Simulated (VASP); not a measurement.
# AlNi (R-3m) in VASP: a series of runs

The runs below take AlNi through single point, with PBE.

All numbers are computed with VASP 6.6.1; they aren't measurements. Logs are shortened: lines on timing, memory, paths and dates and some standing lists are left out, and cuts for length are marked.

### Step 1. The cell of the first run

Symmetry: R-3m, No. 166, trigonal system. The conventional cell has a = 4.135 Å, b = 4.135 Å, c = 4.840 Å, α = 90.00°, β = 90.00°, γ = 120.00°. Within 3.2 Å of Al (site symmetry -3m) lie 8 Ni at 2.42 to 2.52 Å and 6 Al at 2.88 Å. Within 3.2 Å of Ni (site symmetry -3m) lie 8 Al at 2.42 to 2.52 Å and 6 Ni at 2.88 Å.

### Step 2. Single point, PBE, collinear spin, ferromagnetic start (equal xy, yz and zx shear strains of -3 %)

The input, INCAR:

```
SYSTEM = AlNi
PREC = Accurate
ENCUT = 520
EDIFF = 1E-6
ISMEAR = -1
SIGMA = 0.05
LREAL = .FALSE.
LASPH = .TRUE.
NELM = 150
ALGO = Normal
ISIF = 2
LWAVE = .FALSE.
LCHARG = .TRUE.
ISPIN = 2
MAGMOM = 0 1.5
LORBIT = 11
LMAXMIX = 4
GGA = PE
LELF = .TRUE.
LVHAR = .TRUE.
NBANDS = 18
```

The input, KPOINTS:

```
regular mesh
0
G
  13 13 13
  0 0 0
```

The input, POSCAR:

```
AlNi
1.0
    2.8810000000     -0.0432150000     -0.0432150000
   -0.0432150000      2.8810000000     -0.0432150000
   -0.0432150000     -0.0432150000      2.8810000000
Al Ni
1 1
Direct
    0.0000000000      0.0000000000      0.0000000000
    0.5000000000      0.5000000000      0.5000000000
```

Potentials or basis: VASP PAW PBE potentials, release 64 (Al, Ni).

Run with:

```bash
$ cat potpaw_PBE.64/Al/POTCAR potpaw_PBE.64/Ni/POTCAR > POTCAR
$ mpirun -np 1 vasp_std > vasp.out
```

OUTCAR:

```text
SYSTEM = AlNi
   PREC = Accurate
   ENCUT = 520
   EDIFF = 1E-6
   ISMEAR = -1
   LREAL = .FALSE.
   LASPH = .TRUE.
   NELM = 150
   ISIF = 2
   ISPIN = 2
   LORBIT = 11
   GGA = PE

 ion  position               nearest neighbor table
   1  0.000  0.000  0.000-   2 2.42   2 2.42   2 2.52   2 2.52   2 2.52   2 2.52   2 2.52   2 2.52

   2  0.500  0.500  0.500-   1 2.42   1 2.42   1 2.52   1 2.52   1 2.52   1 2.52   1 2.52   1 2.52

  LATTYP: Found a trigonal (rhomboedric) cell.
 ALAT       =     2.8816481521
 COS(alpha) =    -0.0297616073

  Lattice vectors:

 A1 = (   2.8810000000,  -0.0432150000,  -0.0432150000)
 A2 = (  -0.0432150000,   2.8810000000,  -0.0432150000)
 A3 = (  -0.0432150000,  -0.0432150000,   2.8810000000)

Analysis of symmetry for initial positions (statically):
=====================================================================
 Subroutine PRICEL returns:
 Original cell was already a primitive cell.

 Routine SETGRP: Setting up the symmetry group for a
 trigonal (rhombohedral) supercell.

 Subroutine GETGRP returns: Found 12 space group operations
 (whereof 12 operations were pure point group operations)
 out of a pool of 12 trial point group operations.

The static configuration has the point symmetry D_3d.

Analysis of symmetry for dynamics (positions and initial velocities):
=====================================================================
 Subroutine PRICEL returns:
 Original cell was already a primitive cell.

 Routine SETGRP: Setting up the symmetry group for a
 trigonal (rhombohedral) supercell.

 Subroutine GETGRP returns: Found 12 space group operations
 (whereof 12 operations were pure point group operations)
 out of a pool of 12 trial point group operations.

The dynamic configuration has the point symmetry D_3d.

Analysis of structural, dynamic, and magnetic symmetry:
=====================================================================
 Subroutine PRICEL returns:
 Original cell was already a primitive cell.

 Routine SETGRP: Setting up the symmetry group for a
 trigonal (rhombohedral) supercell.

 Subroutine GETGRP returns: Found 12 space group operations
 (whereof 12 operations were pure point group operations)
 out of a pool of 12 trial point group operations.

The overall configuration has the point symmetry D_3d.

 Subroutine INISYM returns: Found 12 space group operations
 (whereof 12 operations are pure point group operations),
 and found     1 'primitive' translations

----------------------------------------------------------------------------------------

                                     Primitive cell

  volume of cell :      23.8965

  direct lattice vectors                    reciprocal lattice vectors
     2.881000000 -0.043215000 -0.043215000     0.347260348  0.005288229  0.005288229
    -0.043215000  2.881000000 -0.043215000     0.005288229  0.347260348  0.005288229
    -0.043215000 -0.043215000  2.881000000     0.005288229  0.005288229  0.347260348

  length of vectors
     2.881648152  2.881648152  2.881648152     0.347340870  0.347340870  0.347340870

  position of ions in fractional coordinates (direct lattice)
     0.000000000  0.000000000  0.000000000
     0.500000000  0.500000000  0.500000000

  ion indices of the primitive-cell ions
   primitive index   ion index
                 1           1
                 2           2

----------------------------------------------------------------------------------------

 KPOINTS: regular mesh

Automatic generation of k-mesh.
 Grid dimensions read from file:
 generate k-points for:   13   13   13

 Generating k-lattice:

  Cartesian coordinates                     Fractional coordinates (reciprocal lattice)
     0.026712334  0.000406787  0.000406787     0.076923077 -0.000000000 -0.000000000
     0.000406787  0.026712334  0.000406787    -0.000000000  0.076923077 -0.000000000
     0.000406787  0.000406787  0.026712334    -0.000000000 -0.000000000  0.076923077

  Length of vectors
     0.026718528  0.026718528  0.026718528

  Shift w.r.t. Gamma in fractional coordinates (k-lattice)
     0.000000000  0.000000000  0.000000000

 Subroutine IBZKPT returns following result:
 ===========================================

 Found    231 irreducible k-points:

 Following reciprocal coordinates:
            Coordinates               Weight
  0.000000  0.000000  0.000000      1.000000
  0.076923 -0.000000  0.000000      6.000000
  0.153846  0.000000  0.000000      6.000000
  0.230769 -0.000000  0.000000      6.000000
  0.307692  0.000000  0.000000      6.000000
  0.384615 -0.000000 -0.000000      6.000000
[... 16 lines left out ...]
  0.384615  0.153846 -0.000000     12.000000
  0.461538  0.153846  0.000000     12.000000
 [... further k-points ...]
   k-points           NKPTS =    231   k-points in BZ     NKDIM =    231   number of bands    NBANDS=     18
   number of dos      NEDOS =    301   number of ions     NIONS =      2
   total plane-waves  NPLWV =  13824
   dimension x,y,z NGX =    24 NGY =   24 NGZ =   24
   dimension x,y,z NGXF=    48 NGYF=   48 NGZF=   48
   ions per type =               1   1
   NGX,Y,Z   is equivalent  to a cutoff of  13.85, 13.85, 13.85 a.u.
   NGXF,Y,Z  is equivalent  to a cutoff of  27.69, 27.69, 27.69 a.u.
 SYSTEM =  AlNi
   PREC   = accura    normal or accurate (medium, high low for compatibility)
   ISTART =      0    job   : 0-new  1-cont  2-samecut
   ICHARG =      2    charge: 1-file 2-atom 10-const
   ISPIN  =      2    spin polarized calculation?
   LNONCOLLINEAR =      F non collinear calculations
   LSORBIT =      F    spin-orbit coupling
   LASPH  =      T    aspherical Exc in radial PAW
   ENCUT  =  520.0 eV  38.22 Ry    6.18 a.u.   5.36  5.36  5.36*2*pi/ulx,y,z
   NELM   =    150;   NELMIN=  2; NELMDL= -5     # of ELM steps
   EDIFF  = 0.1E-05   stopping-criterion for ELM
   LREAL  =      F    real-space projection
   EDIFFG = 0.1E-04   stopping-criterion for IOM
   NSW    =      0    number of steps for IOM
   IBRION =     -1    ionic relax: 0-MD 1-quasi-New 2-CG
   NFREE  =      0    steps in history (QN), initial steepest desc. (CG)
   ISIF   =      2    stress and relaxation
   ISYM   =      2    0-nonsym 1-usesym 2-fastsym
   POTIM  = 0.5000    time-step for ionic-motion
   TEBEG  =    0.0;   TEEND  =   0.0 temperature during run
   PSTRESS=    0.0 pullay stress
   NELECT =      13.0000    total number of electrons
   NUPDOWN=      -1.0000    fix difference up-down
   EMIN   =  10.00;   EMAX   =-10.00  energy-range for DOS
   EFERMI =   0.00;   METHOD = LEGACY
   ISMEAR =    -1;   SIGMA  =   0.05  broadening in eV -4-tet -1-fermi 0-gaus
   EFERMI_NEDOS =   21; number of points for ismear=-14 and -15
   IALGO  =     38    algorithm
   IMIX   =      4    mixing-type and parameters
     AMIX     =   0.40;   BMIX     =  1.00
     AMIX_MAG =   1.60;   BMIX_MAG =  1.00
  volume/ion in A,a.u.               =      11.95        80.63
  Fermi-wavevector in a.u.,A,eV,Ry     =   1.336425  2.525478 24.300455  1.786033
  Thomas-Fermi vector in A             =   2.465053
   LORBIT       =     11    0 simple, 1 ext, 2 COOP (PROOUT), +10 PAW based schemes
   GGA     = PE    functional components
   LHFCALC =     F    Hartree Fock is set to
   AEXX    =    0.0000 exact exchange contribution
   IVDW    =     0    specifies the selected vdW correction
   LEPSILON=     F    determine dielectric tensor
   LRPA    =     F    only Hartree local field effects (RPA)
 spin polarized calculation
  energy-cutoff  :      520.00
  volume of cell :       23.90
 maximum number of plane-waves:       675
 NGX is ok and might be reduce to    24

 number of electron      13.0000010 magnetization      -0.0006728

 number of electron      13.0000010 magnetization       0.0004526

 Free energy of the ion-electron system (eV)
  ---------------------------------------------------
  ext. energy  EPLUGINS =         0.00000000
  ---------------------------------------------------
  free energy    TOTEN  =       -10.51633439 eV

  energy without entropy =      -10.51147441  energy(sigma->0) =      -10.51390440

 E-fermi :  10.0357     XC(G=0): -12.0502

 val. band max:       10.0149105827   @ k =  -0.3846   0.2308   0.1538
 cond. band min:      10.0621609882   @ k =  -0.3077  -0.3846   0.1538
 fundamental gap:      0.0472504055
 Fermi energy:        10.0357478678

 spin component 1

 k-point     1 :       0.0000    0.0000    0.0000
  band No.  band energies     occupation
      1      -1.1070      1.00000
      2       6.8081      1.00000
      3       6.8081      1.00000
      4       8.4059      1.00000
      5       8.5255      1.00000
      6       8.5255      1.00000
[... 10 lines left out ...]
     17      33.0675      0.00000
     18      33.0675      0.00000
[... 463 lines left out ...]
 k-point    24 :       0.4615    0.1538    0.0000
  band No.  band energies     occupation
      1       3.0162      1.00000
      2       4.0600      1.00000
      3       7.3328      1.00000
      4       7.6753      1.00000
      5       7.8591      1.00000
      6       8.4315      1.00000
[... 10 lines left out ...]
     17      32.9693      0.00000
     18      35.0034      0.00000

 [... further k-points ...]

 spin component 2

 k-point     1 :       0.0000    0.0000    0.0000
  band No.  band energies     occupation
      1      -1.1071      1.00000
      2       6.8082      1.00000
      3       6.8082      1.00000
      4       8.4062      1.00000
      5       8.5257      1.00000
      6       8.5257      1.00000
[... 10 lines left out ...]
     17      33.0674      0.00000
     18      33.0674      0.00000
[... 463 lines left out ...]
 k-point    24 :       0.4615    0.1538    0.0000
  band No.  band energies     occupation
      1       3.0161      1.00000
      2       4.0600      1.00000
      3       7.3330      1.00000
      4       7.6755      1.00000
      5       7.8593      1.00000
      6       8.4317      1.00000
[... 10 lines left out ...]
     17      32.9693      0.00000
     18      35.0034      0.00000

 [... further k-points ...]

------------------------ aborting loop because EDIFF is reached ----------------------------------------

  FORCE on cell =-STRESS in cart. coord.  units (eV):
  Direction    XX          YY          ZZ          XY          YZ          ZX
  --------------------------------------------------------------------------------------
  -------------------------------------------------------------------------------------
  Total        0.3753729      0.3753729      0.3753729      0.6067878      0.6067878      0.6067878
  in kB       25.1674920     25.1674920     25.1674920     40.6830810     40.6830810     40.6830810
  external PRESSURE =      25.1674920 kB  Pullay stress =       0.0000000 kB

 VOLUME and BASIS-vectors are now :
 -----------------------------------------------------------------------------
  energy-cutoff  :      520.00
  volume of cell :       23.90
      direct lattice vectors                 reciprocal lattice vectors
     2.881000000 -0.043215000 -0.043215000     0.347260348  0.005288229  0.005288229
    -0.043215000  2.881000000 -0.043215000     0.005288229  0.347260348  0.005288229
    -0.043215000 -0.043215000  2.881000000     0.005288229  0.005288229  0.347260348

 POSITION                                       TOTAL-FORCE (eV/Angst)
 -----------------------------------------------------------------------------------
      0.00000      0.00000      0.00000         0.000000      0.000000      0.000000
      1.39728      1.39728      1.39728        -0.000000     -0.000000      0.000000
 -----------------------------------------------------------------------------------
    total drift:                                0.000000      0.000000     -0.000000

  FREE ENERGIE OF THE ION-ELECTRON SYSTEM (eV)
  ---------------------------------------------------
  free  energy   TOTEN  =       -10.5163343864 eV

  energy  without entropy=      -10.5114744141  energy(sigma->0) =      -10.51390440

 total charge

# of ion       s       p       d       tot
------------------------------------------
    1        0.385   0.414   0.000   0.800
    2        0.476   0.516   8.477   9.470
--------------------------------------------------
tot          0.861   0.931   8.477  10.269

 magnetization (x)

# of ion       s       p       d       tot
------------------------------------------
    1        0.000  -0.000   0.000  -0.000
    2       -0.000  -0.000   0.000   0.000
--------------------------------------------------
tot          0.000  -0.000   0.000   0.000
```

Run time: 56 s. Hardware: 1 thread of Intel Xeon 6975P-C (Granite Rapids), shared host; peak memory 0.26 GiB.

Results:

- Free energy: -10.5163 eV
- Pressure: 2.5 GPa
- Net moment: 0.00 μB per cell
- Valence electrons inside the program's atomic spheres: Al 0.80; Ni 9.47

Caveat: the cell differs from its parent crystal (equal xy, yz and zx shear strains of -3 %); the moments typed at the start vanished in this run.

(Part 1 of 2 ends here.)
